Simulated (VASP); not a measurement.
Crystal: ZnS.

```
Zn S
1.0
     3.81200    0.00000    0.00000
    -1.90600    3.30129    0.00000
     0.00000    0.00000   18.68999
Zn S
6 6
Direct
  0.33333 0.66667 0.83333
  0.66667 0.33333 0.33333
  0.66667 0.33333 0.66667
  0.33333 0.66667 0.16667
  0.00000 0.00000 0.50000
  0.00000 0.00000 0.00000
  0.33333 0.66667 0.95833
  0.66667 0.33333 0.45833
  0.66667 0.33333 0.79167
  0.33333 0.66667 0.29167
  0.00000 0.00000 0.62500
  0.00000 0.00000 0.12500
```

```yaml
Program: VASP 6.6.1
Task: relaxation of cell and atoms
Functional: b88 exchange, pbe correlation
Potentials_or_basis: VASP PAW PBE potentials, release 64 (Zn, S)
Cutoff: 500 eV
k_mesh: 8 × 8 × 2
Occupations: fermi-dirac, width 0.05 eV
Spin: no spin polarisation
```

At the start: pressure 2.2 GPa; volume 19.60 Å³/atom.

Problem. How do energy, volume and symmetry change on relaxing?

Solution. Over 5 steps the energy falls by 3.8 meV/atom and the volume is 20.18 Å³/atom (+2.9 %); space group P6_3mc (No. 186, to 0.1 Å) before and after.

Step by step:
```tsv
step	energy change (eV)	largest force (eV/Å)	pressure (GPa)	volume (Å³)
1	0.0000	0.0295	2.19	235.20
2	-0.0411	0.0122	-0.63	244.43
3	-0.0456	0.0162	0.01	242.12
4	-0.0456	0.0160	-0.03	242.26
5	-0.0457	0.0097	0.00	242.14
```

Final structure:
```
Zn S
1.0
     3.84867    0.00000    0.00000
    -1.92434    3.33305    0.00000
     0.00000    0.00000   18.87628
Zn S
6 6
Cartesian
  0.0000 2.2220 15.7300
  1.9243 1.1110 6.2919
  1.9243 1.1110 12.5852
  0.0000 2.2220 3.1470
  1.9243 3.3330 9.4381
  1.9243 3.3330 18.8762
  0.0000 2.2220 18.0879
  1.9243 1.1110 8.6497
  1.9243 1.1110 14.9434
  0.0000 2.2220 5.5053
  -1.9243 3.3330 11.7992
  3.8487 0.0000 2.3610
```

Caveat: the PAW data sets were made with another functional, which shifts forces and pressure a little.

Time and hardware: the VASP run behind this (12 atoms in its input) took 13 min of wall time on one MPI rank of Intel Xeon 6975P-C (Granite Rapids). Command: `mpirun -np 1 vasp_std > vasp.out`. The host was shared with other jobs.
